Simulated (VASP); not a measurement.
## ZnO: single point with PBE

The system is ZnO, a slab with vacuum.

```
CELL_PARAMETERS angstrom
3.32500 0.00000 0.00000
-1.66250 2.87953 0.00000
0.00000 0.00000 28.00000
ATOMIC_POSITIONS crystal
Zn 0.33333 0.66667 0.50511
O 0.66667 0.33333 0.49489
```

* Program: VASP 6.6.1
* Task: single point
* Functional: PBE
* Potentials or basis: VASP PAW PBE potentials, release 64 (Zn, O)
* Cutoff: 520 eV
* k mesh: 9 × 9 × 1
* Occupations: gaussian, width 0.02 eV
* Spin: no spin polarisation
* Dipole correction: yes
* Further INCAR settings: ALGO = Normal; EDIFF = 1e-06; NBANDS = 16; NELMDL = -8

```yaml
Largest_force: 0.934 eV/Å
Band_gap_on_the_k_mesh: 1.56 eV
```

Forces in eV/Å, atoms in the order of the input:
```
Zn   0.000  0.000 -0.934
O    0.000  0.000  0.934
```

Levels at points of the mesh, in eV from the valence-band top:
```csv
k point,band 6,band 7,band 8,band 9,band 10,band 11,band 12,band 13
"(0.00, 0.00, 0.00)",-4.68,-2.25,0.00,0.00,1.56,4.30,4.85,5.50
```

Run time: 2.1 min on 1 thread of Intel(R) Xeon(R) Processor (Emerald Rapids), with other jobs on the host, peak memory 0.39 GiB.
